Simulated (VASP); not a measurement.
Write the native input for VASP 6.6.1 that does the following.

```
Task                   : single point
Functional             : PBE
Potentials or basis    : VASP PAW PBE potentials, release 64 (Pb_d, O)
Cutoff                 : 600 eV
k mesh                 : 3 × 3 × 4
Occupations            : gaussian, width 0.1 eV
Spin                   : no spin polarisation
Dipole correction      : no
Further INCAR settings : ALGO = Normal; EDIFF = 1e-06; NBANDS = 61
```

The structure of Pb2O lies in POSCAR:

```
Pb2O
1.0
    5.9431045206      0.0000000000      0.0000000000
   -2.9715522603      5.1468794922      0.0000000000
    0.0000000000      0.0000000000      7.2615076520
Pb O
6 3
Direct
    0.3042681035      0.3206718190      0.2535826965
    0.6793281810     -0.0164037156      0.5869160298
    1.0164037156      0.6957318965      0.9202493632
    0.3206718190      0.3042681035      0.7464173035
   -0.0164037156      0.6793281810      0.4130839702
    0.6957318965      1.0164037156      0.0797506368
    0.4161762640      0.0000000000      0.3333333333
    0.0000000000      0.4161762640      0.6666666667
    0.5838237360      0.5838237360      0.0000000000
```

One way to write it, as run:

INCAR

```
SYSTEM = Pb2O
ALGO = Normal ; EDIFF = 1E-6
ENCUT = 600 ; GGA = PE
GGA_COMPAT = .False. ; ISIF = 2
ISMEAR = 0 ; LASPH = .True.
LCHARG = .True. ; LELF = .True.
LREAL = .False. ; LVHAR = .True.
LWAVE = .False. ; NBANDS = 61
NELM = 120 ; PREC = Accurate
SIGMA = 0.1
```

KPOINTS

```
k-points
0
Gamma
  3 3 4
  0 0 0
```

Potentials or basis: VASP PAW PBE potentials, release 64 (Pb_d, O).

Launch:

```bash
$ cat potpaw_PBE.64/Pb_d/POTCAR potpaw_PBE.64/O/POTCAR > POTCAR
$ mpirun -np 1 vasp_std > vasp.out
```

Results of the run:

The pressure is -0.2 GPa, the largest force is 0.034 eV/Å and the band gap on the k mesh is 0.16 eV (least direct gap 0.25 eV).

Caveat: spin-orbit coupling is left out, which moves the levels of the heavy elements.

It took 5.4 min on 1 thread of Oxide Virtual Turin-like Processor, on a shared host, peak memory 0.37 GiB.
